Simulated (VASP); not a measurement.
# In (Fm-3m) in VASP: relaxation of cell and atoms with PBEsol

Aim: the relaxation of cell and atoms of In with PBEsol.

All numbers are computed with VASP 6.6.1; they aren't measurements. Logs are shortened: lines on timing, memory, paths and dates and some standing lists are left out, and cuts for length are marked.

**1. The cell of the first run**

The structure is cubic, space group Fm-3m (No. 225). The conventional cell has a = 4.689 Å, b = 4.689 Å, c = 4.689 Å, α = 90.00°, β = 90.00°, γ = 90.00°. In (site symmetry m-3m) has 12 In at 3.32 Å within 4.4 Å.

This isn't the form of In at room conditions, which is tetragonal.

**2. Relaxation of cell and atoms, PBEsol**

Contents of INCAR:

```
PREC     = Accurate       # precision mode
ENCUT    = 600            # plane-wave cutoff, eV
EDIFF    = 1E-6           # SCF threshold, eV
ISMEAR   = 0              # smearing method
SIGMA    = 0.1            # smearing width, eV
LREAL    = F              # projectors in reciprocal space
LASPH    = T              # aspherical terms in the spheres
NELM     = 80             # most SCF steps
ALGO     = Normal         # electronic algorithm
ISIF     = 3              # what is computed and relaxed
LWAVE    = F              # write WAVECAR
LCHARG   = F              # write CHGCAR
GGA      = PS             # functional
IBRION   = 2              # ionic algorithm
NSW      = 80             # ionic steps
EDIFFG   = -0.01          # ionic threshold
```

Contents of KPOINTS:

```
Automatic mesh
0
Gamma
  16 16 16
```

Contents of POSCAR:

```
In
1.0
    0.0000000000      2.3445574813      2.3445574813
    2.3445574813      0.0000000000      2.3445574813
    2.3445574813      2.3445574813      0.0000000000
In
1
Direct
    0.0000000000      0.0000000000      0.0000000000
```

Potentials or basis: VASP PAW PBE potentials, release 64 (In_d).

Command:

```console
cat potpaw_PBE.64/In_d/POTCAR > POTCAR
mpirun -np 1 vasp_std > vasp.out
```

OUTCAR:

```text
PREC = Accurate
   ENCUT = 600
   EDIFF = 1E-6
   ISMEAR = 0
   LREAL = F
   LASPH = T
   NELM = 80
   ISIF = 3
   GGA = PS
   IBRION = 2
   NSW = 80
   EDIFFG = -0.01

 ion  position               nearest neighbor table
   1  0.000  0.000  0.000-

  LATTYP: Found a face centered cubic cell.
 ALAT       =     4.6891149626

  Lattice vectors:

 A1 = (   0.0000000000,   2.3445574813,   2.3445574813)
 A2 = (   2.3445574813,   0.0000000000,   2.3445574813)
 A3 = (   2.3445574813,   2.3445574813,   0.0000000000)

Analysis of symmetry for initial positions (statically):
=====================================================================
 Subroutine PRICEL returns:
 Original cell was already a primitive cell.

 Routine SETGRP: Setting up the symmetry group for a
 face centered cubic supercell.

 Subroutine GETGRP returns: Found 48 space group operations
 (whereof 48 operations were pure point group operations)
 out of a pool of 48 trial point group operations.

The static configuration has the point symmetry O_h .

Analysis of symmetry for dynamics (positions and initial velocities):
=====================================================================
 Subroutine PRICEL returns:
 Original cell was already a primitive cell.

 Routine SETGRP: Setting up the symmetry group for a
 face centered cubic supercell.

 Subroutine GETGRP returns: Found 48 space group operations
 (whereof 48 operations were pure point group operations)
 out of a pool of 48 trial point group operations.

The dynamic configuration has the point symmetry O_h .

 Subroutine INISYM returns: Found 48 space group operations
 (whereof 48 operations are pure point group operations),
 and found     1 'primitive' translations

----------------------------------------------------------------------------------------

                                     Primitive cell

  volume of cell :      25.7758

  direct lattice vectors                    reciprocal lattice vectors
     0.000000000  2.344557481  2.344557481    -0.213259860  0.213259860  0.213259860
     2.344557481  0.000000000  2.344557481     0.213259860 -0.213259860  0.213259860
     2.344557481  2.344557481  0.000000000     0.213259860  0.213259860 -0.213259860

  length of vectors
     3.315704988  3.315704988  3.315704988     0.369376913  0.369376913  0.369376913

  position of ions in fractional coordinates (direct lattice)
     0.000000000  0.000000000  0.000000000

  ion indices of the primitive-cell ions
   primitive index   ion index
                 1           1

----------------------------------------------------------------------------------------

 KPOINTS: Automatic mesh

Automatic generation of k-mesh.
 Grid dimensions read from file:
 generate k-points for:   16   16   16

 Generating k-lattice:

  Cartesian coordinates                     Fractional coordinates (reciprocal lattice)
    -0.013328741  0.013328741  0.013328741     0.062500000  0.000000000  0.000000000
     0.013328741 -0.013328741  0.013328741     0.000000000  0.062500000  0.000000000
     0.013328741  0.013328741 -0.013328741     0.000000000  0.000000000  0.062500000

  Length of vectors
     0.023086057  0.023086057  0.023086057

  Shift w.r.t. Gamma in fractional coordinates (k-lattice)
     0.000000000  0.000000000  0.000000000

 Subroutine IBZKPT returns following result:
 ===========================================

 Found    145 irreducible k-points:

 Following reciprocal coordinates:
            Coordinates               Weight
  0.000000  0.000000  0.000000      1.000000
  0.062500  0.000000  0.000000      8.000000
  0.125000  0.000000  0.000000      8.000000
  0.187500  0.000000  0.000000      8.000000
  0.250000  0.000000  0.000000      8.000000
  0.312500  0.000000  0.000000      8.000000
[... 16 lines left out ...]
 -0.125000  0.062500  0.000000     24.000000
 -0.062500  0.062500  0.000000     12.000000
 [... further k-points ...]
   k-points           NKPTS =    145   k-points in BZ     NKDIM =    145   number of bands    NBANDS=     10
   number of dos      NEDOS =    301   number of ions     NIONS =      1
   total plane-waves  NPLWV =  21952
   dimension x,y,z NGX =    28 NGY =   28 NGZ =   28
   dimension x,y,z NGXF=    56 NGYF=   56 NGZF=   56
   ions per type =               1
   NGX,Y,Z   is equivalent  to a cutoff of  14.04, 14.04, 14.04 a.u.
   NGXF,Y,Z  is equivalent  to a cutoff of  28.08, 28.08, 28.08 a.u.
 SYSTEM =  unknown system
   PREC   = accura    normal or accurate (medium, high low for compatibility)
   ISTART =      0    job   : 0-new  1-cont  2-samecut
   ICHARG =      2    charge: 1-file 2-atom 10-const
   ISPIN  =      1    spin polarized calculation?
   LNONCOLLINEAR =      F non collinear calculations
   LSORBIT =      F    spin-orbit coupling
   LASPH  =      T    aspherical Exc in radial PAW
   ENCUT  =  600.0 eV  44.10 Ry    6.64 a.u.   6.62  6.62  6.62*2*pi/ulx,y,z
   NELM   =     80;   NELMIN=  2; NELMDL= -5     # of ELM steps
   EDIFF  = 0.1E-05   stopping-criterion for ELM
   LREAL  =      F    real-space projection
   EDIFFG = -.1E-01   stopping-criterion for IOM
   NSW    =     80    number of steps for IOM
   IBRION =      2    ionic relax: 0-MD 1-quasi-New 2-CG
   NFREE  =      1    steps in history (QN), initial steepest desc. (CG)
   ISIF   =      3    stress and relaxation
   ISYM   =      2    0-nonsym 1-usesym 2-fastsym
   POTIM  = 0.5000    time-step for ionic-motion
   TEBEG  =    0.0;   TEEND  =   0.0 temperature during run
   PSTRESS=    0.0 pullay stress
   NELECT =      13.0000    total number of electrons
   NUPDOWN=      -1.0000    fix difference up-down
   EMIN   =  10.00;   EMAX   =-10.00  energy-range for DOS
   EFERMI =   0.00;   METHOD = LEGACY
   ISMEAR =     0;   SIGMA  =   0.10  broadening in eV -4-tet -1-fermi 0-gaus
   EFERMI_NEDOS =   21; number of points for ismear=-14 and -15
   IALGO  =     38    algorithm
   IMIX   =      4    mixing-type and parameters
     AMIX     =   0.40;   BMIX     =  1.00
     AMIX_MAG =   1.60;   BMIX_MAG =  1.00
  volume/ion in A,a.u.               =      25.78       173.94
  Fermi-wavevector in a.u.,A,eV,Ry     =   1.303122  2.462543 23.104419  1.698127
  Thomas-Fermi vector in A             =   2.434145
   LORBIT       =      0    0 simple, 1 ext, 2 COOP (PROOUT), +10 PAW based schemes
   GGA     = PS    functional components
   LHFCALC =     F    Hartree Fock is set to
   AEXX    =    0.0000 exact exchange contribution
   IVDW    =     0    specifies the selected vdW correction
   LEPSILON=     F    determine dielectric tensor
   LRPA    =     F    only Hartree local field effects (RPA)
 conjugate gradient relaxation of ions
 non-spin polarized calculation
 Gauss-broadening in eV      SIGMA  =   0.10
  energy-cutoff  :      600.00
  volume of cell :       25.78
 maximum number of plane-waves:       882
   NGX = 13   NGY = 13   NGZ = 13

--------------------------------------- Ionic step        1  -------------------------------------------

 number of electron      13.0000003 magnetization

 Free energy of the ion-electron system (eV)
  ---------------------------------------------------
  ext. energy  EPLUGINS =         0.00000000
  ---------------------------------------------------
  free energy    TOTEN  =        -2.98374951 eV

  energy without entropy =       -2.98090946  energy(sigma->0) =       -2.98232948

------------------------ aborting loop because EDIFF is reached ----------------------------------------

  FORCE on cell =-STRESS in cart. coord.  units (eV):
  Direction    XX          YY          ZZ          XY          YZ          ZX
  --------------------------------------------------------------------------------------
  -------------------------------------------------------------------------------------
  Total       -0.0412153     -0.0412153     -0.0412153     -0.0000000     -0.0000000      0.0000000
  in kB       -2.5618666     -2.5618666     -2.5618666     -0.0000000     -0.0000000      0.0000000
  external PRESSURE =      -2.5618666 kB  Pullay stress =       0.0000000 kB

 VOLUME and BASIS-vectors are now :
 -----------------------------------------------------------------------------
  energy-cutoff  :      600.00
  volume of cell :       25.78
      direct lattice vectors                 reciprocal lattice vectors
     0.000000000  2.344557481  2.344557481    -0.213259860  0.213259860  0.213259860
     2.344557481  0.000000000  2.344557481     0.213259860 -0.213259860  0.213259860
     2.344557481  2.344557481  0.000000000     0.213259860  0.213259860 -0.213259860

 POSITION                                       TOTAL-FORCE (eV/Angst)
 -----------------------------------------------------------------------------------
      0.00000      0.00000      0.00000         0.000000     -0.000000      0.000000
 -----------------------------------------------------------------------------------
    total drift:                               -0.000000     -0.000000     -0.000000

  FREE ENERGIE OF THE ION-ELECTRON SYSTEM (eV)
  ---------------------------------------------------
  free  energy   TOTEN  =        -2.9837495117 eV

  energy  without entropy=       -2.9809094574  energy(sigma->0) =       -2.98232948

--------------------------------------- Ionic step        2  -------------------------------------------

 number of electron      13.0000002 magnetization

 Free energy of the ion-electron system (eV)
  ---------------------------------------------------
  ext. energy  EPLUGINS =         0.00000000
  ---------------------------------------------------
  free energy    TOTEN  =        -2.98388136 eV

  energy without entropy =       -2.98104167  energy(sigma->0) =       -2.98246151

 E-fermi :   7.6026     XC(G=0): -10.5048

 val. band max:        7.5936566993   @ k =  -0.2500   0.4375   0.1875
 cond. band min:       7.6038895015   @ k =  -0.3125   0.2500   0.0000
 fundamental gap:      0.0102328022
 Fermi energy:         7.6025607684

 k-point     1 :       0.0000    0.0000    0.0000
  band No.  band energies     occupation
      1      -6.9699      2.00000
      2      -6.9699      2.00000
      3      -6.9699      2.00000
      4      -6.7859      2.00000
      5      -6.7859      2.00000
      6      -2.1163      2.00000
      7      18.3320      0.00000
      8      18.3320      0.00000
      9      18.3320      0.00000
     10      19.1635      0.00000

 k-point     2 :       0.0625    0.0000    0.0000
  band No.  band energies     occupation
      1      -6.9712      2.00000
      2      -6.9626      2.00000
      3      -6.9626      2.00000
      4      -6.7869      2.00000
      5      -6.7869      2.00000
      6      -2.0295      2.00000
      7      17.1703      0.00000
      8      18.1703      0.00000
      9      18.1703      0.00000
     10      19.0262      0.00000

 k-point     3 :       0.1250    0.0000    0.0000
  band No.  band energies     occupation
      1      -6.9758      2.00000
      2      -6.9447      2.00000
      3      -6.9447      2.00000
      4      -6.7867      2.00000
      5      -6.7867      2.00000
      6      -1.7672      2.00000
      7      15.0559      0.00000
      8      17.7953      0.00000
      9      17.7953      0.00000
     10      18.9641      0.00000
[... 248 lines left out ...]
 k-point    23 :      -0.1250    0.0625    0.0000
  band No.  band energies     occupation
      1      -6.9817      2.00000
      2      -6.9336      2.00000
      3      -6.9288      2.00000
      4      -6.8027      2.00000
      5      -6.7692      2.00000
      6      -1.5619      2.00000
      7      14.3788      0.00000
      8      16.0256      0.00000
      9      18.4719      0.00000
     10      19.3675      0.00000

 k-point    24 :      -0.0625    0.0625    0.0000
  band No.  band energies     occupation
      1      -6.9761      2.00000
      2      -6.9536      2.00000
      3      -6.9465      2.00000
      4      -6.7959      2.00000
      5      -6.7800      2.00000
      6      -1.8842      2.00000
      7      16.4391      0.00000
      8      16.6694      0.00000
      9      18.5189      0.00000
     10      19.1787      0.00000

 [... further k-points ...]

------------------------ aborting loop because EDIFF is reached ----------------------------------------

  FORCE on cell =-STRESS in cart. coord.  units (eV):
  Direction    XX          YY          ZZ          XY          YZ          ZX
  --------------------------------------------------------------------------------------
  -------------------------------------------------------------------------------------
  Total       -0.0010196     -0.0010196     -0.0010196     -0.0000000      0.0000000      0.0000000
  in kB       -0.0637537     -0.0637537     -0.0637537     -0.0000000      0.0000000      0.0000000
  external PRESSURE =      -0.0637537 kB  Pullay stress =       0.0000000 kB

 VOLUME and BASIS-vectors are now :
 -----------------------------------------------------------------------------
  energy-cutoff  :      600.00
  volume of cell :       25.62
      direct lattice vectors                 reciprocal lattice vectors
    -0.000000000  2.339895713  2.339895713    -0.213684737  0.213684737  0.213684737
     2.339895713 -0.000000000  2.339895713     0.213684737 -0.213684737  0.213684737
     2.339895713  2.339895713 -0.000000000     0.213684737  0.213684737 -0.213684737

 POSITION                                       TOTAL-FORCE (eV/Angst)
 -----------------------------------------------------------------------------------
     -0.00000      2.33990      2.33990         0.000000      0.000000      0.000000
 -----------------------------------------------------------------------------------
    total drift:                               -0.000000     -0.000000      0.000000

  FREE ENERGIE OF THE ION-ELECTRON SYSTEM (eV)
  ---------------------------------------------------
  free  energy   TOTEN  =        -2.9838813605 eV

  energy  without entropy=       -2.9810416688  energy(sigma->0) =       -2.98246151

 reached required accuracy - stopping structural energy minimisation
```

Wall time 78 s (1 thread of Intel Xeon 8259CL, shared host); peak memory 0.2 GiB.

Results:

```
Free energy                           : -2.9839 eV
Relaxed volume                        : 25.62 Å³/atom
Relaxed cell                          : a = 3.309 Å, b = 3.309 Å, c = 3.309 Å, α = 60.00°, β = 60.00°, γ = 60.00°
Space group after relaxing (to 0.1 Å) : Fm-3m (No. 225)
Energy gained by relaxing             : 0.1 meV/atom
Ionic steps                           : 2
Pressure after relaxing               : 0.0 GPa
Band gap on the k mesh                : zero (an odd number of electrons rules out a gap without spin polarisation)
```

Step by step:
| step | energy change (eV) | largest force (eV/Å) | pressure (GPa) | volume (Å³) |
| --- | --- | --- | --- | --- |
| 1 | 0.0000 | 0.0000 | -0.26 | 25.78 |
| 2 | -0.0001 | 0.0000 | -0.01 | 25.62 |

Final structure:
```
CELL_PARAMETERS angstrom
0.00000 2.33990 2.33990
2.33990 0.00000 2.33990
2.33990 2.33990 0.00000
ATOMIC_POSITIONS crystal
In 0.00000 0.00000 0.00000
```

Caveat: the PAW data sets were made with another functional, which shifts forces and pressure a little; spin-orbit coupling is left out, which moves the levels of the heavy elements.
